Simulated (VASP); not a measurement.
# Zr2VP2O (P4/mmm) in VASP: single point with PBE

Aim: the single point of Zr2VP2O with PBE.

Everything below comes from runs of VASP 6.6.1. Logs are shortened: lines on timing, memory, paths and dates and some standing lists are left out, and cuts for length are marked.

## 1. The cell of the first run

Symmetry: P4/mmm, No. 123, tetragonal system. Conventional cell: a = 4.394 Å, b = 4.394 Å, c = 5.253 Å, α = 90.00°, β = 90.00°, γ = 90.00°. Within 2.9 Å of Zr (site symmetry mmm) lie 2 O at 2.20 Å and 4 P at 2.68 Å. Within 3.5 Å of V (site symmetry 4/mmm) lie 2 O at 2.63 Å and 8 P at 3.29 Å and 8 Zr at 3.42 Å. Within 2.9 Å of P (site symmetry 4mm) lie 1 P at 2.17 Å and 4 Zr at 2.68 Å. O (site symmetry 4/mmm) has 4 Zr at 2.20 Å and 2 V at 2.63 Å within 2.9 Å.

## 2. Single point, PBE, collinear spin, ferromagnetic start

INCAR reads:

```
  ALGO = Normal
  EDIFF = 1E-6
  ENCUT = 520
  GGA = PE
  ISIF = 2
  ISMEAR = 0
  ISPIN = 2
  LASPH = True
  LCHARG = False
  LMAXMIX = 4
  LORBIT = 11
  LREAL = False
  LWAVE = False
  MAGMOM = 0 0 2.97 0 0 0
  NBANDS = 40
  NELM = 150
  PREC = Accurate
  SIGMA = 0.1
```

KPOINTS reads:

```
k-points
0
Gamma
  8 8 8
```

POSCAR reads:

```
Zr2VP2O
1.0
    4.3941002206      0.0000000000      0.0000000000
    0.0000000000      4.3941002206      0.0000000000
    0.0000000000      0.0000000000      5.2534883737
Zr V P O
2 1 2 1
Direct
    0.0000000000      0.5000000000      0.0000000000
    0.5000000000      0.0000000000      0.0000000000
    0.0000000000      0.0000000000      0.5000000000
    0.5000000000      0.5000000000      0.7065591389
    0.5000000000      0.5000000000      0.2934408611
    0.0000000000      0.0000000000      0.0000000000
```

Potentials or basis: VASP PAW PBE potentials, release 64 (Zr_sv, V_sv, P, O).

Started as:

```sh
cat potpaw_PBE.64/Zr_sv/POTCAR potpaw_PBE.64/V_sv/POTCAR potpaw_PBE.64/P/POTCAR potpaw_PBE.64/O/POTCAR > POTCAR
mpirun -np 1 vasp_std > vasp.out
```

OUTCAR:

```text
EDIFF = 1E-6
   ENCUT = 520
   GGA = PE
   ISIF = 2
   ISMEAR = 0
   ISPIN = 2
   LASPH = True
   LORBIT = 11
   LREAL = False
   NELM = 150
   PREC = Accurate

 ion  position               nearest neighbor table
   1  0.000  0.500  0.000-   6 2.20   6 2.20   4 2.68   5 2.68   4 2.68   5 2.68   2 3.11   2 3.11
                             2 3.11   2 3.11
   2  0.500  0.000  0.000-   6 2.20   6 2.20   4 2.68   4 2.68   5 2.68   5 2.68   1 3.11   1 3.11
                             1 3.11   1 3.11
   3  0.000  0.000  0.500-
   4  0.500  0.500  0.707-   5 2.17   2 2.68   1 2.68   2 2.68   1 2.68
   5  0.500  0.500  0.293-   4 2.17   2 2.68   1 2.68   2 2.68   1 2.68
   6  0.000  0.000  0.000-   1 2.20   2 2.20   1 2.20   2 2.20

  LATTYP: Found a simple tetragonal cell.
 ALAT       =     4.3941002206
 C/A-ratio  =     1.1955777315

  Lattice vectors:

 A1 = (   4.3941002206,   0.0000000000,   0.0000000000)
 A2 = (   0.0000000000,   4.3941002206,   0.0000000000)
 A3 = (   0.0000000000,   0.0000000000,   5.2534883737)

Analysis of symmetry for initial positions (statically):
=====================================================================
 Subroutine PRICEL returns:
 Original cell was already a primitive cell.

 Routine SETGRP: Setting up the symmetry group for a
 simple tetragonal supercell.

 Subroutine GETGRP returns: Found 16 space group operations
 (whereof 16 operations were pure point group operations)
 out of a pool of 16 trial point group operations.

The static configuration has the point symmetry D_4h.

Analysis of symmetry for dynamics (positions and initial velocities):
=====================================================================
 Subroutine PRICEL returns:
 Original cell was already a primitive cell.

 Routine SETGRP: Setting up the symmetry group for a
 simple tetragonal supercell.

 Subroutine GETGRP returns: Found 16 space group operations
 (whereof 16 operations were pure point group operations)
 out of a pool of 16 trial point group operations.

The dynamic configuration has the point symmetry D_4h.

Analysis of structural, dynamic, and magnetic symmetry:
=====================================================================
 Subroutine PRICEL returns:
 Original cell was already a primitive cell.

 Routine SETGRP: Setting up the symmetry group for a
 simple tetragonal supercell.

 Subroutine GETGRP returns: Found 16 space group operations
 (whereof 16 operations were pure point group operations)
 out of a pool of 16 trial point group operations.

The overall configuration has the point symmetry D_4h.

 Subroutine INISYM returns: Found 16 space group operations
 (whereof 16 operations are pure point group operations),
 and found     1 'primitive' translations

----------------------------------------------------------------------------------------

                                     Primitive cell

  volume of cell :     101.4350

  direct lattice vectors                    reciprocal lattice vectors
     4.394100221  0.000000000  0.000000000     0.227577877  0.000000000  0.000000000
     0.000000000  4.394100221  0.000000000     0.000000000  0.227577877  0.000000000
     0.000000000  0.000000000  5.253488374     0.000000000  0.000000000  0.190349712

  length of vectors
     4.394100221  4.394100221  5.253488374     0.227577877  0.227577877  0.190349712

  position of ions in fractional coordinates (direct lattice)
     0.000000000  0.500000000  0.000000000
     0.500000000  0.000000000  0.000000000
     0.000000000  0.000000000  0.500000000
     0.500000000  0.500000000  0.706559139
     0.500000000  0.500000000  0.293440861
     0.000000000  0.000000000  0.000000000

  ion indices of the primitive-cell ions
   primitive index   ion index
                 1           1
                 2           2
                 3           3
                 4           4
                 5           5
                 6           6

----------------------------------------------------------------------------------------

 KPOINTS: k-points

Automatic generation of k-mesh.
 Grid dimensions read from file:
 generate k-points for:    8    8    8

 Generating k-lattice:

  Cartesian coordinates                     Fractional coordinates (reciprocal lattice)
     0.028447235  0.000000000  0.000000000     0.125000000  0.000000000  0.000000000
     0.000000000  0.028447235  0.000000000     0.000000000  0.125000000  0.000000000
     0.000000000  0.000000000  0.023793714     0.000000000  0.000000000  0.125000000

  Length of vectors
     0.028447235  0.028447235  0.023793714

  Shift w.r.t. Gamma in fractional coordinates (k-lattice)
     0.000000000  0.000000000  0.000000000

 Subroutine IBZKPT returns following result:
 ===========================================

 Found     75 irreducible k-points:

 Following reciprocal coordinates:
            Coordinates               Weight
  0.000000  0.000000  0.000000      1.000000
  0.125000  0.000000  0.000000      4.000000
  0.250000  0.000000  0.000000      4.000000
  0.375000  0.000000  0.000000      4.000000
  0.500000  0.000000  0.000000      2.000000
  0.125000  0.125000  0.000000      4.000000
[... 16 lines left out ...]
  0.375000  0.125000  0.125000     16.000000
  0.500000  0.125000  0.125000      8.000000
 [... further k-points ...]
   k-points           NKPTS =     75   k-points in BZ     NKDIM =     75   number of bands    NBANDS=     40
   number of dos      NEDOS =    301   number of ions     NIONS =      6
   total plane-waves  NPLWV =  51840
   dimension x,y,z NGX =    36 NGY =   36 NGZ =   40
   dimension x,y,z NGXF=    72 NGYF=   72 NGZF=   80
   ions per type =               2   1   2   1
   NGX,Y,Z   is equivalent  to a cutoff of  13.62, 13.62, 12.66 a.u.
   NGXF,Y,Z  is equivalent  to a cutoff of  27.24, 27.24, 25.32 a.u.
 SYSTEM =  unknown system
   PREC   = accura    normal or accurate (medium, high low for compatibility)
   ISTART =      0    job   : 0-new  1-cont  2-samecut
   ICHARG =      2    charge: 1-file 2-atom 10-const
   ISPIN  =      2    spin polarized calculation?
   LNONCOLLINEAR =      F non collinear calculations
   LSORBIT =      F    spin-orbit coupling
   LASPH  =      T    aspherical Exc in radial PAW
   ENCUT  =  520.0 eV  38.22 Ry    6.18 a.u.   8.17  8.17  9.77*2*pi/ulx,y,z
   NELM   =    150;   NELMIN=  2; NELMDL= -5     # of ELM steps
   EDIFF  = 0.1E-05   stopping-criterion for ELM
   LREAL  =      F    real-space projection
[... 7 lines left out ...]
   TEBEG  =    0.0;   TEEND  =   0.0 temperature during run
   PSTRESS=    0.0 pullay stress
   NELECT =      53.0000    total number of electrons
   NUPDOWN=      -1.0000    fix difference up-down
   EMIN   =  10.00;   EMAX   =-10.00  energy-range for DOS
   EFERMI =   0.00;   METHOD = LEGACY
   ISMEAR =     0;   SIGMA  =   0.10  broadening in eV -4-tet -1-fermi 0-gaus
   EFERMI_NEDOS =   21; number of points for ismear=-14 and -15
   IALGO  =     38    algorithm
   IMIX   =      4    mixing-type and parameters
     AMIX     =   0.40;   BMIX     =  1.00
     AMIX_MAG =   1.60;   BMIX_MAG =  1.00
  volume/ion in A,a.u.               =      16.91       114.09
  Fermi-wavevector in a.u.,A,eV,Ry     =   1.318573  2.491742 23.655567  1.738635
  Thomas-Fermi vector in A             =   2.448533
   LORBIT       =     11    0 simple, 1 ext, 2 COOP (PROOUT), +10 PAW based schemes
   GGA     = PE    functional components
   LHFCALC =     F    Hartree Fock is set to
   AEXX    =    0.0000 exact exchange contribution
   IVDW    =     0    specifies the selected vdW correction
   LEPSILON=     F    determine dielectric tensor
   LRPA    =     F    only Hartree local field effects (RPA)
 spin polarized calculation
 Gauss-broadening in eV      SIGMA  =   0.10
  energy-cutoff  :      520.00
  volume of cell :      101.43
 maximum number of plane-waves:      2772
 NGX is ok and might be reduce to    36

 number of electron      53.0000011 magnetization       3.6497675

 Free energy of the ion-electron system (eV)
  ---------------------------------------------------
  ext. energy  EPLUGINS =         0.00000000
  ---------------------------------------------------
  free energy    TOTEN  =       -47.32549848 eV

  energy without entropy =      -47.29716907  energy(sigma->0) =      -47.31133378

 E-fermi :   8.7996     XC(G=0): -11.0471

 val. band max:        8.7973268190   @ k =   0.3750   0.2500   0.0000
 cond. band min:       8.8052928152   @ k =   0.3750   0.0000   0.0000
 fundamental gap:      0.0079659962
 Fermi energy:         8.7996496127

 spin component 1

 k-point     1 :       0.0000    0.0000    0.0000
  band No.  band energies     occupation
      1     -56.1418      1.00000
      2     -40.4227      1.00000
      3     -40.2715      1.00000
      4     -30.1237      1.00000
      5     -29.9992      1.00000
      6     -29.9992      1.00000
[... 973 lines left out ...]
     37      13.1374      0.00000
     38      13.4174      0.00000

 [... further k-points ...]

 spin component 2

 k-point     1 :       0.0000    0.0000    0.0000
  band No.  band energies     occupation
      1     -53.3377      1.00000
      2     -40.3873      1.00000
      3     -40.2363      1.00000
      4     -27.4787      1.00000
      5     -27.1412      1.00000
      6     -27.1412      1.00000
[... 973 lines left out ...]
     37      13.5132      0.00000
     38      13.5257      0.00000

 [... further k-points ...]

 [bands above 38 left out]

------------------------ aborting loop because EDIFF is reached ----------------------------------------

  FORCE on cell =-STRESS in cart. coord.  units (eV):
  Direction    XX          YY          ZZ          XY          YZ          ZX
  --------------------------------------------------------------------------------------
  -------------------------------------------------------------------------------------
  Total        0.0592863      0.0592863     -0.0665229      0.0000000      0.0000000     -0.0000000
  in kB        0.9364340      0.9364340     -1.0507370      0.0000000      0.0000000     -0.0000000
  external PRESSURE =       0.2740436 kB  Pullay stress =       0.0000000 kB

 VOLUME and BASIS-vectors are now :
 -----------------------------------------------------------------------------
  energy-cutoff  :      520.00
  volume of cell :      101.43
      direct lattice vectors                 reciprocal lattice vectors
     4.394100221  0.000000000  0.000000000     0.227577877  0.000000000  0.000000000
     0.000000000  4.394100221  0.000000000     0.000000000  0.227577877  0.000000000
     0.000000000  0.000000000  5.253488374     0.000000000  0.000000000  0.190349712

 POSITION                                       TOTAL-FORCE (eV/Angst)
 -----------------------------------------------------------------------------------
      0.00000      2.19705      0.00000         0.000000      0.000000      0.000000
      2.19705      0.00000      0.00000         0.000000      0.000000      0.000000
      0.00000      0.00000      2.62674         0.000000      0.000000      0.000000
      2.19705      2.19705      3.71190        -0.000000     -0.000000     -0.039872
      2.19705      2.19705      1.54159         0.000000     -0.000000      0.039872
      0.00000      0.00000      0.00000         0.000000      0.000000      0.000000
 -----------------------------------------------------------------------------------
    total drift:                                0.000000     -0.000000     -0.000000

  FREE ENERGIE OF THE ION-ELECTRON SYSTEM (eV)
  ---------------------------------------------------
  free  energy   TOTEN  =       -47.3254984786 eV

  energy  without entropy=      -47.2971690722  energy(sigma->0) =      -47.31133378

 total charge

# of ion       s       p       d       tot
------------------------------------------
    1        2.167   6.002   1.713   9.882
    2        2.167   6.002   1.713   9.882
    3        2.149   6.029   3.101  11.279
    4        1.025   1.479   0.000   2.504
    5        1.025   1.479   0.000   2.504
    6        1.566   3.467   0.000   5.033
--------------------------------------------------
tot         10.099  24.458   6.527  41.085

 magnetization (x)

# of ion       s       p       d       tot
------------------------------------------
    1        0.000   0.003   0.055   0.058
    2        0.000   0.003   0.055   0.058
    3        0.059   0.020   2.791   2.870
    4        0.003  -0.029   0.000  -0.025
    5        0.003  -0.029   0.000  -0.025
    6        0.005   0.001   0.000   0.006
--------------------------------------------------
tot          0.071  -0.031   2.902   2.942
```

It took 20 min on 1 thread of AMD EPYC (Zen 3), shared host; peak memory 0.56 GiB.

Results:

| Item | Value |
| --- | --- |
| Free energy | -47.3255 eV |
| Pressure | 0.0 GPa |
| Largest force | 0.040 eV/Å |
| Net moment | 3.65 μB per cell |
| Site moments | Zr +0.06; V +2.87; P -0.03; O +0.01 μB |
| Valence electrons inside the program's atomic spheres | Zr 9.88; V 11.28; P 2.50; O 5.03 |

Forces on the atoms (eV/Å):
```
Zr   0.000  0.000  0.000
Zr   0.000  0.000  0.000
V    0.000  0.000  0.000
P    0.000  0.000 -0.040
P    0.000  0.000  0.040
O    0.000  0.000  0.000
```
